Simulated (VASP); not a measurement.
# TaS2 (n.a) in VASP: single point with PBEsol

Aim: the single point of TaS2 (n.a) with PBEsol.

All numbers are computed with VASP 6.6.1; they aren't measurements. Logs are shortened: lines on timing, memory, paths and dates and some standing lists are left out, and cuts for length are marked.

## (1) The cell of the first run

The cell holds a slab with vacuum, 3 atoms: a = 3.250 Å, b = 3.250 Å, c = 24.920 Å, α = 90.00°, β = 90.00°, γ = 120.00°.

## (2) Single point, PBEsol

File INCAR:

```
SYSTEM = TaS2
ALGO = Normal ; DIPOL = 0.5 0.5 0.377
EDIFF = 1E-6 ; ENCUT = 400
GGA = PS ; GGA_COMPAT = .False.
IDIPOL = 3 ; ISIF = 2
ISMEAR = 0 ; LASPH = .True.
LCHARG = .True. ; LDIPOL = .True.
LELF = .True. ; LREAL = .False.
LVACPOTAV = .True. ; LVHAR = .True.
LWAVE = .False. ; NBANDS = 18
NELM = 120 ; NELMDL = -8
PREC = Accurate ; SIGMA = 0.04
```

File KPOINTS:

```
k-points
0
Gamma
  12 12 1
  0 0 0
```

File POSCAR:

```
TaS2
1.0
    3.2500403369      0.0000000000      0.0000000000
   -1.6250201684      2.8146174951      0.0000000000
    0.0000000000      0.0000000000     24.9200000000
S Ta
2 1
Direct
    0.6666666667      0.3333333333      0.3134040734
    0.6666666667      0.3333333333      0.4397025387
    0.3333333333      0.6666666667      0.3767439478
```

Potentials or basis: VASP PAW PBE potentials, release 64 (S, Ta_pv).

Launch:

```sh
$ cat potpaw_PBE.64/S/POTCAR potpaw_PBE.64/Ta_pv/POTCAR > POTCAR
$ mpirun -np 1 vasp_std > vasp.out
```

OUTCAR:

```text
SYSTEM = TaS2
   EDIFF = 1E-6
   ENCUT = 400
   GGA = PS
   ISIF = 2
   ISMEAR = 0
   LASPH = .True.
   LREAL = .False.
   NELM = 120
   NELMDL = -8
   PREC = Accurate

 ion  position               nearest neighbor table
   1  0.667  0.333  0.313-   3 2.45   3 2.45   3 2.45
   2  0.667  0.333  0.440-   3 2.45   3 2.45   3 2.45
   3  0.333  0.667  0.377-   2 2.45   2 2.45   2 2.45   1 2.45   1 2.45   1 2.45

  LATTYP: Found a hexagonal cell.
 ALAT       =     3.2500403369
 C/A-ratio  =     7.6675971424

  Lattice vectors:

 A1 = (   3.2500403369,   0.0000000000,   0.0000000000)
 A2 = (  -1.6250201684,   2.8146174951,   0.0000000000)
 A3 = (   0.0000000000,   0.0000000000,  24.9200000000)

Analysis of symmetry for initial positions (statically):
=====================================================================
 Subroutine PRICEL returns:
 Original cell was already a primitive cell.

 Routine SETGRP: Setting up the symmetry group for a
 hexagonal supercell.

 Subroutine GETGRP returns: Found  6 space group operations
 (whereof  6 operations were pure point group operations)
 out of a pool of 24 trial point group operations.

The static configuration has the point symmetry C_3v.

Analysis of symmetry for dynamics (positions and initial velocities):
=====================================================================
 Subroutine PRICEL returns:
 Original cell was already a primitive cell.

 Routine SETGRP: Setting up the symmetry group for a
 hexagonal supercell.

 Subroutine GETGRP returns: Found  6 space group operations
 (whereof  6 operations were pure point group operations)
 out of a pool of 24 trial point group operations.

The dynamic configuration has the point symmetry C_3v.

 Subroutine INISYM returns: Found  6 space group operations
 (whereof  6 operations are pure point group operations),
 and found     1 'primitive' translations

----------------------------------------------------------------------------------------

                                     Primitive cell

  volume of cell :     227.9587

  direct lattice vectors                    reciprocal lattice vectors
     3.250040337  0.000000000  0.000000000     0.307688489  0.177644032  0.000000000
    -1.625020168  2.814617495  0.000000000     0.000000000  0.355288064  0.000000000
     0.000000000  0.000000000 24.920000000     0.000000000  0.000000000  0.040128411

  length of vectors
     3.250040337  3.250040337 24.920000000     0.355288064  0.355288064  0.040128411

  position of ions in fractional coordinates (direct lattice)
     0.666666667  0.333333333  0.313404073
     0.666666667  0.333333333  0.439702539
     0.333333333  0.666666667  0.376743948

  ion indices of the primitive-cell ions
   primitive index   ion index
                 1           1
                 2           2
                 3           3

----------------------------------------------------------------------------------------

 KPOINTS: k-points

Automatic generation of k-mesh.
 Grid dimensions read from file:
 generate k-points for:   12   12    1

 Generating k-lattice:

  Cartesian coordinates                     Fractional coordinates (reciprocal lattice)
     0.025640707  0.014803669  0.000000000     0.083333333  0.000000000  0.000000000
     0.000000000  0.029607339  0.000000000     0.000000000  0.083333333  0.000000000
     0.000000000  0.000000000  0.040128411     0.000000000  0.000000000  1.000000000

  Length of vectors
     0.029607339  0.029607339  0.040128411

  Shift w.r.t. Gamma in fractional coordinates (k-lattice)
     0.000000000  0.000000000  0.000000000

 Subroutine IBZKPT returns following result:
 ===========================================

 Found     19 irreducible k-points:

 Following reciprocal coordinates:
            Coordinates               Weight
  0.000000  0.000000  0.000000      1.000000
  0.083333  0.000000  0.000000      6.000000
  0.166667  0.000000  0.000000      6.000000
  0.250000  0.000000  0.000000      6.000000
  0.333333  0.000000  0.000000      6.000000
  0.416667  0.000000  0.000000      6.000000
[... 11 lines left out ...]
  0.333333  0.250000  0.000000     12.000000
  0.333333  0.333333  0.000000      2.000000
   k-points           NKPTS =     19   k-points in BZ     NKDIM =     19   number of bands    NBANDS=     18
   number of dos      NEDOS =    301   number of ions     NIONS =      3
   total plane-waves  NPLWV =  96768
   dimension x,y,z NGX =    24 NGY =   24 NGZ =  168
   dimension x,y,z NGXF=    48 NGYF=   48 NGZF=  336
   ions per type =               2   1
   NGX,Y,Z   is equivalent  to a cutoff of  12.28, 12.28, 11.21 a.u.
   NGXF,Y,Z  is equivalent  to a cutoff of  24.55, 24.55, 22.42 a.u.
 SYSTEM =  TaS2
   PREC   = accura    normal or accurate (medium, high low for compatibility)
   ISTART =      0    job   : 0-new  1-cont  2-samecut
   ICHARG =      2    charge: 1-file 2-atom 10-const
   ISPIN  =      1    spin polarized calculation?
   LNONCOLLINEAR =      F non collinear calculations
   LSORBIT =      F    spin-orbit coupling
   LASPH  =      T    aspherical Exc in radial PAW
   ENCUT  =  400.0 eV  29.40 Ry    5.42 a.u.   5.30  5.30 40.64*2*pi/ulx,y,z
   NELM   =    120;   NELMIN=  2; NELMDL= -8     # of ELM steps
   EDIFF  = 0.1E-05   stopping-criterion for ELM
   LREAL  =      F    real-space projection
   EDIFFG = 0.1E-04   stopping-criterion for IOM
   NSW    =      0    number of steps for IOM
   IBRION =     -1    ionic relax: 0-MD 1-quasi-New 2-CG
   NFREE  =      0    steps in history (QN), initial steepest desc. (CG)
   ISIF   =      2    stress and relaxation
   ISYM   =      2    0-nonsym 1-usesym 2-fastsym
   POTIM  = 0.5000    time-step for ionic-motion
   TEBEG  =    0.0;   TEEND  =   0.0 temperature during run
   PSTRESS=    0.0 pullay stress
   NELECT =      23.0000    total number of electrons
   NUPDOWN=      -1.0000    fix difference up-down
   EMIN   =  10.00;   EMAX   =-10.00  energy-range for DOS
   EFERMI =   0.00;   METHOD = LEGACY
   ISMEAR =     0;   SIGMA  =   0.04  broadening in eV -4-tet -1-fermi 0-gaus
   EFERMI_NEDOS =   21; number of points for ismear=-14 and -15
   IALGO  =     38    algorithm
   IMIX   =      4    mixing-type and parameters
     AMIX     =   0.40;   BMIX     =  1.00
     AMIX_MAG =   1.60;   BMIX_MAG =  1.00
  volume/ion in A,a.u.               =      75.99       512.78
  Fermi-wavevector in a.u.,A,eV,Ry     =   0.762135  1.440227  7.902946  0.580850
  Thomas-Fermi vector in A             =   1.861529
   LORBIT       =      0    0 simple, 1 ext, 2 COOP (PROOUT), +10 PAW based schemes
   GGA     = PS    functional components
   LHFCALC =     F    Hartree Fock is set to
   AEXX    =    0.0000 exact exchange contribution
   IVDW    =     0    specifies the selected vdW correction
   LEPSILON=     F    determine dielectric tensor
   LRPA    =     F    only Hartree local field effects (RPA)
 non-spin polarized calculation
 Gauss-broadening in eV      SIGMA  =   0.04
  energy-cutoff  :      400.00
  volume of cell :      227.96
 maximum number of plane-waves:      4177
 NGX is ok and might be reduce to    24
   NGX = 11   NGY = 11   NGZ = 81

 dipolmoment           0.000000      0.000000      0.000112 electrons x Angstroem

 number of electron      23.0000005 magnetization

 dipolmoment           0.000000      0.000000     -0.001149 electrons x Angstroem

 Free energy of the ion-electron system (eV)
  ---------------------------------------------------
  ext. energy  EPLUGINS =         0.00000000
  ---------------------------------------------------
  free energy    TOTEN  =       -24.57447343 eV

  energy without entropy =      -24.57275190  energy(sigma->0) =      -24.57361267

 E-fermi :  -3.2898     XC(G=0):  -3.0306

 val. band max:       -3.3049263452   @ k =   0.2500   0.0000   0.0000
 cond. band min:      -3.1673151654   @ k =   0.3333   0.1667   0.0000
 fundamental gap:      0.1376111798
 Fermi energy:        -3.2898026911

 k-point     1 :       0.0000    0.0000    0.0000
  band No.  band energies     occupation
      1     -37.5557      2.00000
      2     -37.3799      2.00000
      3     -37.3799      2.00000
      4     -17.4393      2.00000
      5     -15.8189      2.00000
      6      -9.0576      2.00000
[... 10 lines left out ...]
     17       1.7647      0.00000
     18       2.4190      0.00000

 k-point     2 :       0.0833    0.0000    0.0000
  band No.  band energies     occupation
      1     -37.5505      2.00000
      2     -37.4071      2.00000
      3     -37.3860      2.00000
      4     -17.3293      2.00000
      5     -15.7845      2.00000
      6      -8.9251      2.00000
[... 10 lines left out ...]
     17       2.1971      0.00000
     18       2.5546      0.00000

 k-point     3 :       0.1667    0.0000    0.0000
  band No.  band energies     occupation
      1     -37.5364      2.00000
      2     -37.4809      2.00000
      3     -37.4029      2.00000
      4     -17.0178      2.00000
      5     -15.6869      2.00000
      6      -8.5659      2.00000
[... 10 lines left out ...]
     17       2.8132      0.00000
     18       2.9416      0.00000

 k-point     4 :       0.2500    0.0000    0.0000
  band No.  band energies     occupation
      1     -37.5799      2.00000
      2     -37.5169      2.00000
      3     -37.4257      2.00000
      4     -16.5599      2.00000
      5     -15.5444      2.00000
      6      -8.1910      2.00000
[... 270 lines left out ...]
      4     -15.4822      2.00000
      5     -15.1936      2.00000
      6      -8.4009      2.00000
[... 10 lines left out ...]
     17       4.0584      0.00000
     18       5.0266      0.00000

 k-point    18 :       0.3333    0.2500    0.0000
  band No.  band energies     occupation
      1     -37.7054      2.00000
      2     -37.5854      2.00000
      3     -37.4707      2.00000
      4     -15.2535      2.00000
      5     -15.1132      2.00000
      6      -8.3658      2.00000
[... 10 lines left out ...]
     17       3.6016      0.00000
     18       4.8800      0.00000

 k-point    19 :       0.3333    0.3333    0.0000
  band No.  band energies     occupation
      1     -37.6757      2.00000
      2     -37.6315      2.00000
      3     -37.4681      2.00000
      4     -15.1711      2.00000
      5     -15.0780      2.00000
      6      -8.4081      2.00000
[... 10 lines left out ...]
     17       3.8841      0.00000
     18       4.2835      0.00000

------------------------ aborting loop because EDIFF is reached ----------------------------------------

  FORCE on cell =-STRESS in cart. coord.  units (eV):
  Direction    XX          YY          ZZ          XY          YZ          ZX
  --------------------------------------------------------------------------------------
  -------------------------------------------------------------------------------------
  Total        1.4419146      1.4419146     -0.0143484      0.0000000      0.0000000      0.0000000
  in kB       10.1343048     10.1343048     -0.1008461      0.0000000      0.0000000      0.0000000
  external PRESSURE =       6.7225878 kB  Pullay stress =       0.0000000 kB

 VOLUME and BASIS-vectors are now :
 -----------------------------------------------------------------------------
  energy-cutoff  :      400.00
  volume of cell :      227.96
      direct lattice vectors                 reciprocal lattice vectors
     3.250040337  0.000000000  0.000000000     0.307688489  0.177644032  0.000000000
    -1.625020168  2.814617495  0.000000000     0.000000000  0.355288064  0.000000000
     0.000000000  0.000000000 24.920000000     0.000000000  0.000000000  0.040128411

 POSITION                                       TOTAL-FORCE (eV/Angst)
 -----------------------------------------------------------------------------------
      1.62502      0.93821      7.81003        -0.000000     -0.000000      0.056360
      1.62502      0.93821     10.95739         0.000000     -0.000000      0.062914
     -0.00000      1.87641      9.38846         0.000000      0.000000     -0.119274
 -----------------------------------------------------------------------------------
    total drift:                               -0.000000      0.000000     -0.000230

  FREE ENERGIE OF THE ION-ELECTRON SYSTEM (eV)
  ---------------------------------------------------
  free  energy   TOTEN  =       -24.5744734306 eV

  energy  without entropy=      -24.5727519039  energy(sigma->0) =      -24.57361267

 vacuum level on the upper side and lower side of the slab         2.640         2.662
```

Wall time 2.1 min (1 thread of Intel Xeon 8259CL, shared host); peak memory 0.31 GiB.

Results:

```yaml
Free_energy: -24.5745 eV
Largest_force: 0.119 eV/Å
```

Forces in eV/Å, atoms in the order of the input:
```
S    0.000  0.000  0.056
S    0.000  0.000  0.063
Ta   0.000  0.000 -0.119
```

Caveat: the PAW data sets were made with another functional, which shifts forces and pressure a little; spin-orbit coupling is left out, which moves the levels of the heavy elements.
